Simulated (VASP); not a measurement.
# YAl15N15 (a cell with a defect) in VASP: notebook

YAl15N15 (a cell with a defect) is run at these levels: PBE; tasks: single point.

Program: VASP 6.6.1. These are calculated values, not measurements. Logs are shortened: lines on timing, memory, paths and dates and some standing lists are left out, and cuts for length are marked.

## (1) The cell of the first run

The cell holds a defect, 31 atoms: a = 6.260 Å, b = 6.260 Å, c = 10.035 Å, α = 90.00°, β = 90.00°, γ = 120.00°.

## (2) Single point, PBE

File INCAR:

```
ALGO = Normal ; EDIFF = 1E-6
ENCUT = 520 ; GGA = PE
GGA_COMPAT = False ; ISIF = 2
ISMEAR = -1 ; LASPH = True
LCHARG = True ; LELF = True
LREAL = Auto ; LVHAR = True
LWAVE = False ; NBANDS = 86
NELECT = 128.0 ; NELM = 120
PREC = Accurate ; SIGMA = 0.01
```

File KPOINTS:

```
k-points
0
Gamma
  1 1 1
```

File POSCAR:

```
YAl15N15
1.0
    6.2595139102      0.0000000601      0.0000000000
   -3.1297570100      5.4208980298      0.0000000000
    0.0000000000      0.0000000000     10.0348065900
Al Y N
15 1 15
Direct
    0.3315459320      0.1669868128      0.1773351600
    0.3298424497      0.1687575723      0.7651261392
    0.1567236275      0.3415913776      0.9929329350
    0.3354400347      0.6740253954      0.2411845511
    0.1487736333      0.7764970551      0.5122628101
    0.3363726040      0.6693480184      0.7556832558
    0.1551740923      0.8215067989      0.9964880823
    0.8241751783      0.1630683084      0.2411630540
    0.7222692029      0.3506414847      0.5121489267
    0.8289508778      0.1621756424      0.7556371316
    0.6770529196      0.3436240988      0.9965289254
    0.8309036843      0.6680570495      0.2455764060
    0.6628958069      0.8354836739      0.5024003340
    0.8255726188      0.6732158814      0.7493050143
    0.6641690703      0.8343638716      0.9996367285
    0.1966920214      0.3008257699      0.4832110805
    0.1637956212      0.3343797219      0.1977362765
    0.3305854706      0.1680072729      0.9652786294
    0.1647935733      0.3334721111      0.7141890943
    0.3443970483      0.6807848080      0.4350964015
    0.1605370459      0.8306369975      0.1893609511
    0.3323673065      0.6725241863      0.9445204382
    0.1680025699      0.8435751754      0.6917935000
    0.8167128415      0.1539725737      0.4350632338
    0.6678901523      0.3383425614      0.1894361885
    0.8257380870      0.1661910799      0.9444991156
    0.6549413426      0.3309650586      0.6916310502
    0.8341303187      0.6657262949      0.4450922011
    0.6663030999      0.8322235762      0.1915822091
    0.8302513828      0.6685418800      0.9365637961
    0.6619978634      0.8365336439      0.6913311090
```

Potentials or basis: VASP PAW PBE potentials, release 64 (Al, Y_sv, N).

The run is started by

```console
$ cat potpaw_PBE.64/Al/POTCAR potpaw_PBE.64/Y_sv/POTCAR potpaw_PBE.64/N/POTCAR > POTCAR
$ mpirun -np 1 vasp_gam > vasp.out
```

OUTCAR:

```text
EDIFF = 1E-6
   ENCUT = 520
   GGA = PE
   ISIF = 2
   ISMEAR = -1
   LASPH = True
   LREAL = Auto
   NELECT = 128.0
   NELM = 120
   PREC = Accurate

 ion  position               nearest neighbor table
   1  0.332  0.167  0.177-  21 1.83  25 1.83  17 1.83  18 2.13  11 2.61   7 2.61   3 2.65   8 3.16
                             4 3.16  12 3.20  12 3.21   4 3.23   8 3.23  16 3.40
   2  0.330  0.169  0.765-  19 1.86  23 1.91  27 1.91  18 2.01   3 2.96   7 2.99  11 2.99   6 3.11
                            10 3.12  14 3.13  14 3.13  10 3.15   6 3.15  16 3.17   5 3.31   9 3.31
   3  0.157  0.342  0.993-  22 1.86  26 1.86  18 1.90  17 2.06   1 2.65   2 2.96   6 2.97  10 2.97
                            11 3.01   7 3.01   4 3.08   8 3.08  15 3.13  15 3.13   7 3.25  11 3.25
   4  0.335  0.674  0.241-  29 1.86  21 1.87  17 1.89  20 1.95  15 3.01   7 3.03   8 3.06   3 3.08
                            12 3.12  12 3.14   5 3.15   1 3.16  13 3.17  16 3.18   8 3.20   1 3.23
   5  0.149  0.776  0.512-  20 1.79  23 1.84  28 1.86   9 2.67   6 2.93  14 2.98  13 3.05   4 3.15
                            16 3.15  16 3.16  12 3.20  13 3.24   2 3.31
   6  0.336  0.669  0.756-  19 1.87  31 1.88  22 1.90  23 1.96   5 2.93   3 2.97   7 3.02  15 3.02
                            14 3.05  10 3.08  13 3.10   2 3.11   2 3.15  10 3.18  14 3.21  16 3.40
   7  0.155  0.822  0.996-  22 1.85  30 1.86  18 1.90  21 1.94   1 2.61   2 2.99  11 2.99   3 3.01
                             6 3.02   4 3.03  12 3.06  14 3.06  15 3.11  15 3.15   3 3.25  11 3.27
   8  0.824  0.163  0.241-  29 1.86  25 1.87  17 1.89  24 1.95  15 3.01  11 3.03   4 3.06   3 3.08
                            12 3.12  12 3.14   9 3.15   1 3.16  13 3.17  16 3.17   4 3.20   1 3.23
   9  0.722  0.351  0.512-  24 1.79  27 1.84  28 1.86   5 2.67  10 2.93  14 2.98  13 3.06  16 3.15
                             8 3.15  16 3.16  12 3.20  13 3.24   2 3.31
  10  0.829  0.162  0.756-  19 1.87  31 1.88  26 1.90  27 1.97   9 2.93   3 2.97  11 3.02  15 3.03
                            14 3.05   6 3.08  13 3.10   2 3.12   2 3.15   6 3.18  14 3.21  16 3.40
  11  0.677  0.344  0.997-  26 1.85  30 1.86  18 1.90  25 1.94   1 2.61   2 2.99   7 2.99   3 3.01
                            10 3.02   8 3.03  12 3.06  14 3.06  15 3.11  15 3.15   3 3.25   7 3.27
  12  0.831  0.668  0.246-  29 1.86  21 1.87  25 1.87  28 2.00   7 3.06  11 3.06  15 3.06   8 3.12
                             4 3.12   4 3.14   8 3.14  13 3.15   9 3.20   5 3.20   1 3.20   1 3.21
  13  0.663  0.835  0.502-  20 1.85  24 1.85  31 1.90  28 1.94  14 3.04   5 3.05   9 3.06   6 3.10
                            10 3.10  12 3.15  16 3.15  16 3.16   4 3.17   8 3.17   9 3.24   5 3.24
  14  0.826  0.673  0.749-  31 1.87  30 1.88  27 1.94  23 1.94   9 2.98   5 2.98  13 3.04   6 3.05
                            10 3.05   7 3.06  11 3.06  15 3.06   2 3.13   2 3.13  10 3.21   6 3.21
  15  0.664  0.834  1.000-  22 1.88  26 1.88  30 1.91  29 1.93   8 3.01   4 3.01   6 3.02  10 3.03
                            12 3.06  14 3.06  11 3.11   7 3.11   3 3.13   3 3.13   7 3.15  11 3.15
  16  0.197  0.301  0.483-  20 2.13  24 2.13  19 2.34  17 2.89   9 3.15   5 3.15  13 3.15   5 3.16
                             9 3.16  13 3.16   8 3.17   2 3.17   4 3.18  10 3.40   1 3.40   6 3.40
  17  0.164  0.334  0.198-   1 1.83   8 1.89   4 1.89   3 2.06  16 2.89
  18  0.331  0.168  0.965-   3 1.90  11 1.90   7 1.90   2 2.01   1 2.13
  19  0.165  0.333  0.714-   2 1.86  10 1.87   6 1.87  16 2.34
  20  0.344  0.681  0.435-   5 1.79  13 1.85   4 1.95  16 2.13
[... 206 lines left out ...]
   LORBIT       =      0    0 simple, 1 ext, 2 COOP (PROOUT), +10 PAW based schemes
   GGA     = PE    functional components
   LHFCALC =     F    Hartree Fock is set to
   AEXX    =    0.0000 exact exchange contribution
   IVDW    =     0    specifies the selected vdW correction
   LEPSILON=     F    determine dielectric tensor
   LRPA    =     F    only Hartree local field effects (RPA)
 non-spin polarized calculation
  energy-cutoff  :      520.00
  volume of cell :      340.50
 maximum number of plane-waves:      4582
 NGX is ok and might be reduce to    48
   NGX = 23   NGY = 23   NGZ = 37

 number of electron     127.9999996 magnetization

 Free energy of the ion-electron system (eV)
  ---------------------------------------------------
  ext. energy  EPLUGINS =         0.00000000
  ---------------------------------------------------
  free energy    TOTEN  =      -241.20532729 eV

  energy without entropy =     -241.20532729  energy(sigma->0) =     -241.20532729

 E-fermi :   6.2067     XC(G=0): -10.6380

 val. band max:        5.9292065932   @ k =   0.0000   0.0000   0.0000
 cond. band min:       6.7759782458   @ k =   0.0000   0.0000   0.0000
 fundamental gap:      0.8467716526
 Fermi energy:         6.2067260575

 k-point     1 :       0.0000    0.0000    0.0000
  band No.  band energies     occupation
      1     -34.8326      2.00000
      2     -15.2422      2.00000
      3     -15.1628      2.00000
      4     -14.9268      2.00000
      5      -9.0295      2.00000
      6      -8.3496      2.00000
[... 68 lines left out ...]
     75      11.6222      0.00000
     76      11.6691      0.00000
 [bands above 76 left out]

------------------------ aborting loop because EDIFF is reached ----------------------------------------

  FORCE on cell =-STRESS in cart. coord.  units (eV):
  Direction    XX          YY          ZZ          XY          YZ          ZX
  --------------------------------------------------------------------------------------
  -------------------------------------------------------------------------------------
  Total       -2.4202298     -1.7232592    -40.6429471      0.6507041      0.5527062     -0.9481155
  in kB      -11.3879706     -8.1084963   -191.2383194      3.0617749      2.6006630     -4.4611927
  external PRESSURE =     -70.2449288 kB  Pullay stress =       0.0000000 kB

 VOLUME and BASIS-vectors are now :
 -----------------------------------------------------------------------------
  energy-cutoff  :      520.00
  volume of cell :      340.50
      direct lattice vectors                 reciprocal lattice vectors
     6.259513910  0.000000060  0.000000000     0.159756813  0.092235641  0.000000000
    -3.129757010  5.420898030  0.000000000    -0.000000002  0.184471279  0.000000000
     0.000000000  0.000000000 10.034806590     0.000000000  0.000000000  0.099653141

 POSITION                                       TOTAL-FORCE (eV/Angst)
 -----------------------------------------------------------------------------------
      1.55269      0.90522      1.77952        -0.004163      0.000355     -0.003118
      1.53648      0.91482      7.67789        -0.002470      0.001635      0.008239
     -0.08808      1.85173      9.96389         0.007394     -0.001056      0.000323
     -0.00984      3.65382      2.42024        -0.003014      0.010903      0.005488
     -1.49900      4.20931      5.14046        -0.001246      0.003932      0.006750
      0.01063      3.62847      7.58314         0.001620      0.002879     -0.001820
[... 23 lines left out ...]
      3.10460      3.62410      9.39824        -0.004790      0.001367      0.006962
      1.52564      4.53476      6.93737         0.000341      0.001327     -0.003699
 -----------------------------------------------------------------------------------
    total drift:                               -0.001213      0.006281      0.003193

  FREE ENERGIE OF THE ION-ELECTRON SYSTEM (eV)
  ---------------------------------------------------
  free  energy   TOTEN  =      -241.2053272853 eV

  energy  without entropy=     -241.2053272853  energy(sigma->0) =     -241.20532729
```

It took 1.8 min on 1 thread of Intel Xeon 8481C, shared host; peak memory 0.43 GiB.

What came out:

```yaml
Free_energy: -241.2053 eV
Largest_force: 0.026 eV/Å
```

Forces on the atoms (eV/Å):
```
Al  -0.004  0.000 -0.003
Al  -0.002  0.002  0.008
Al   0.007 -0.001  0.000
Al  -0.003  0.011  0.005
Al  -0.001  0.004  0.007
Al   0.002  0.003 -0.002
Al  -0.001  0.009 -0.002
Al  -0.010 -0.005  0.008
Al  -0.005 -0.004  0.005
Al  -0.002 -0.001  0.000
Al  -0.007 -0.003 -0.004
Al  -0.001 -0.003  0.006
Al   0.004 -0.002 -0.004
Al   0.009 -0.003 -0.011
Al   0.003 -0.001  0.007
Y    0.018 -0.011  0.012
N    0.004 -0.002 -0.002
N   -0.004  0.002 -0.008
N   -0.003  0.000 -0.003
N    0.005  0.023 -0.010
N    0.006 -0.010  0.003
N   -0.001 -0.003 -0.006
N   -0.005 -0.009  0.009
N   -0.016 -0.016 -0.011
N    0.013  0.001  0.002
N    0.003  0.003 -0.006
N    0.008  0.007  0.011
N   -0.017  0.010 -0.012
N    0.004 -0.003 -0.002
N   -0.005  0.001  0.007
N    0.000  0.001 -0.004
```

Caveat: the k points lie up to 1.16 Å⁻¹ apart, too coarse for converged energies, forces and pressures; the cell carries a net charge on a neutralising background, which shifts energy and pressure; the cell is charged against a uniform background, so pressure and absolute levels hang on convention.

## (3) Single point, PBE, collinear spin

File INCAR:

```
  ALGO = Normal
  EDIFF = 1E-6
  ENCUT = 520
  GGA = PE
  GGA_COMPAT = F
  ISIF = 2
  ISMEAR = -1
  ISPIN = 2
  LASPH = T
  LCHARG = T
  LELF = T
  LMAXMIX = 4
  LORBIT = 11
  LREAL = Auto
  LVHAR = T
  LWAVE = F
  MAGMOM = 0.01 0 0 0 0 0.03 0 0 0 0.01 0 0 0 0 0 0.01 0.01 0.01 0.16 0 0.01 0.04 0.03 0 0.02 0.03 0 0.01 0.01 0.01 0.01
  NBANDS = 90
  NELM = 200
  NUPDOWN = 1.0
  PREC = Accurate
  SIGMA = 0.01
```

KPOINTS is that of step 2.

File POSCAR:

```
YAl15N15
1.0
    6.2595139100      0.0000000600      0.0000000000
   -3.1297570100      5.4208980300      0.0000000000
    0.0000000000      0.0000000000     10.0348065900
Al Y N
15 1 15
Direct
    0.3357774679      0.1650558588      0.2305465461
    0.3374169179      0.1634142489      0.7509510953
    0.1676194612      0.3332272586      0.9933914431
    0.3356019250      0.6767636948      0.2420798028
    0.1775767185      0.8427181187      0.5063818574
    0.3353529835      0.6635341525      0.7553579565
    0.1648647809      0.8302402969      0.9953600909
    0.8240833839      0.1652375576      0.2420735246
    0.6581327290      0.3232563960      0.5063844484
    0.8372943809      0.1654687000      0.7553535718
    0.6706012991      0.3359766130      0.9953555069
    0.8326638391      0.6681697258      0.2485818713
    0.6634225685      0.8374317198      0.4998429173
    0.8351299261      0.6656978106      0.7491450814
    0.6686453851      0.8321940267      0.9997186204
    0.1827239354      0.3181528189      0.4799511537
    0.1647796551      0.3360681164      0.1968887972
    0.3364241499      0.1644212776      0.9470734602
    0.1700424492      0.3307844899      0.7177028212
    0.3447283120      0.7002708699      0.4338422431
    0.1614176171      0.8310903406      0.1856189238
    0.3375172212      0.6689480156      0.9470309083
    0.1680766133      0.8266737292      0.6984335908
    0.8005944316      0.1561191425      0.4338333740
    0.6697465384      0.3394134975      0.1856129446
    0.8318970568      0.1633220078      0.9470275201
    0.6741603729      0.3327524240      0.6984336905
    0.8307172122      0.6700897029      0.4453040485
    0.6676680945      0.8331661904      0.1901490560
    0.8332230853      0.6676190790      0.9396839805
    0.6674154281      0.8334021291      0.6913227413
```

Potentials or basis: VASP PAW PBE potentials, release 64 (Al, Y_sv, N).

The run is started by

```console
$ cat potpaw_PBE.64/Al/POTCAR potpaw_PBE.64/Y_sv/POTCAR potpaw_PBE.64/N/POTCAR > POTCAR
$ mpirun -np 1 vasp_gam > vasp.out
```

OUTCAR:

```text
EDIFF = 1E-6
   ENCUT = 520
   GGA = PE
   ISIF = 2
   ISMEAR = -1
   ISPIN = 2
   LASPH = T
   LORBIT = 11
   LREAL = Auto
   NELM = 200
   NUPDOWN = 1.0
   PREC = Accurate

 ion  position               nearest neighbor table
   1  0.336  0.165  0.231-  21 1.87  25 1.87  17 1.88   7 2.98  11 2.98   3 3.00  16 3.00   4 3.06
                             8 3.06  12 3.14  12 3.14   8 3.21   4 3.21   5 3.27   9 3.27
   2  0.337  0.163  0.751-  19 1.85  23 1.90  27 1.90  18 1.97   5 3.01   9 3.01  11 3.05   7 3.05
                             3 3.05   6 3.12  10 3.12  14 3.13  14 3.13  10 3.14   6 3.14  16 3.20
   3  0.168  0.333  0.993-  22 1.88  26 1.88  18 1.89  17 2.04   6 2.99  10 2.99   1 3.00   2 3.05
                             8 3.11   4 3.11   7 3.12  11 3.12  15 3.13  15 3.13  11 3.14   7 3.14
   4  0.336  0.677  0.242-  21 1.87  29 1.87  17 1.90  20 1.93  15 3.03   7 3.04   8 3.06   1 3.06
                            16 3.08   3 3.11  12 3.12  13 3.14  12 3.14   5 3.18   8 3.20   1 3.21
[... 498 lines left out ...]
    total drift:                                0.012688     -0.006371      0.010746

  FREE ENERGIE OF THE ION-ELECTRON SYSTEM (eV)
  ---------------------------------------------------
  free  energy   TOTEN  =      -219.5128926639 eV

  energy  without entropy=     -219.5128926639  energy(sigma->0) =     -219.51289266

 total charge

# of ion       s       p       d       f       tot
--------------------------------------------------
    1        0.353   0.439   0.000   0.000   0.791
    2        0.334   0.446   0.000   0.000   0.780
    3        0.331   0.434   0.000   0.000   0.765
    4        0.338   0.447   0.000   0.000   0.784
    5        0.374   0.412   0.000   0.000   0.785
    6        0.341   0.453   0.000   0.000   0.794
[... 23 lines left out ...]
   30        1.199   2.693   0.000   0.000   3.892
   31        1.194   2.668   0.000   0.000   3.862
--------------------------------------------------
tot         25.555  53.228   1.370   0.115  80.268

 magnetization (x)

# of ion       s       p       d       f       tot
--------------------------------------------------
    1        0.021   0.033   0.000   0.000   0.054
    2       -0.000   0.003   0.000   0.000   0.003
    3        0.000   0.000   0.000   0.000   0.001
    4       -0.000  -0.000   0.000   0.000  -0.000
    5       -0.001   0.010   0.000   0.000   0.009
    6        0.000   0.003   0.000   0.000   0.003
[... 23 lines left out ...]
   30        0.000   0.010   0.000   0.000   0.010
   31        0.001   0.008   0.000   0.000   0.009
--------------------------------------------------
tot          0.049   0.177   0.199   0.004   0.430
```

OSZICAR:

```text
N       E                     dE             d eps       ncg     rms          rms(c)
DAV:   1     0.963731454674E+03    0.96373E+03   -0.69675E+04   360   0.140E+03
DAV:   2    -0.157317415437E+03   -0.11210E+04   -0.10485E+04   470   0.327E+02
DAV:   3    -0.257477749998E+03   -0.10016E+03   -0.99038E+02   448   0.978E+01
DAV:   4    -0.260682850762E+03   -0.32051E+01   -0.31947E+01   496   0.160E+01
DAV:   5    -0.260778817176E+03   -0.95966E-01   -0.95934E-01   512   0.242E+00    0.531E+01
DAV:   6    -0.219086457740E+03    0.41692E+02   -0.17181E+02   424   0.376E+01    0.330E+01
DAV:   7    -0.219554494394E+03   -0.46804E+00   -0.10045E+01   432   0.852E+00    0.216E+01
DAV:   8    -0.219642962082E+03   -0.88468E-01   -0.22951E+00   408   0.527E+00    0.466E+00
DAV:   9    -0.219506891530E+03    0.13607E+00   -0.56429E-01   416   0.267E+00    0.156E+00
DAV:  10    -0.219510912735E+03   -0.40212E-02   -0.16082E-01   416   0.120E+00    0.654E-01
DAV:  11    -0.219511612941E+03   -0.70021E-03   -0.88742E-03   416   0.351E-01    0.363E-01
DAV:  12    -0.219512689154E+03   -0.10762E-02   -0.38086E-03   448   0.212E-01    0.168E-01
DAV:  13    -0.219512859884E+03   -0.17073E-03   -0.58388E-04   512   0.940E-02    0.792E-02
DAV:  14    -0.219512880414E+03   -0.20531E-04   -0.15941E-04   408   0.427E-02    0.407E-02
DAV:  15    -0.219512887921E+03   -0.75071E-05   -0.44054E-05   448   0.233E-02    0.152E-02
DAV:  16    -0.219512891891E+03   -0.39701E-05   -0.57543E-06   392   0.966E-03    0.619E-03
DAV:  17    -0.219512892664E+03   -0.77248E-06   -0.17161E-06   288   0.451E-03
   1 F= -.21951289E+03 E0= -.21951289E+03  d E =-.164507E-15  mag=     1.0000
```

Run time: 3.3 min. Hardware: 1 thread of Intel Xeon 8481C, shared host; peak memory 0.56 GiB.

What came out:

```yaml
Free_energy: -219.5129 eV
Pressure: 6.1 GPa
Largest_force: 0.011 eV/Å
Net_moment: 1.00 μB per cell
Site_moments: Al +0.05, +0.00, -0.00, +0.01 (each value once); Y +0.23; N +0.02, +0.00, -0.00, -0.01, +0.01 (each value once) μB
Valence_electrons_inside_the_program's_atomic_spheres: Al 0.79, 0.78, 0.77, 0.80, 0.81 (each value once); Y 10.30; N 3.85, 3.88, 3.90, 3.79, 3.89, 3.86 (each value once)
```

Forces in eV/Å, atoms in the order of the input:
```
Al  -0.003  0.002 -0.006
Al   0.004 -0.004  0.000
Al   0.004  0.000  0.004
Al   0.000 -0.002  0.003
Al  -0.003  0.001  0.006
Al   0.000 -0.002 -0.004
Al   0.001  0.001 -0.002
Al   0.001  0.001  0.001
Al  -0.004  0.002  0.007
Al   0.003  0.002 -0.003
Al  -0.001  0.000 -0.002
Al   0.000  0.000 -0.001
Al   0.001 -0.001  0.003
Al   0.002 -0.002 -0.001
Al  -0.004  0.002  0.000
Y    0.007 -0.005  0.004
N   -0.005  0.003 -0.006
N   -0.003  0.001 -0.002
N    0.000  0.000 -0.011
N    0.001 -0.009 -0.003
N    0.002 -0.002  0.008
N    0.000  0.000 -0.004
N   -0.002  0.005  0.002
N    0.009  0.004 -0.001
N    0.003  0.000  0.009
N    0.000  0.000 -0.003
N   -0.006 -0.001  0.001
N   -0.008  0.005 -0.006
N   -0.002  0.001  0.004
N    0.000  0.000  0.000
N    0.001  0.000  0.003
```

Caveat: the k points lie up to 1.16 Å⁻¹ apart, too coarse for converged energies, forces and pressures; the total moment is fixed, so each spin has its own Fermi level and the state may be an excited one.

(Part 1 of 2 ends here.)
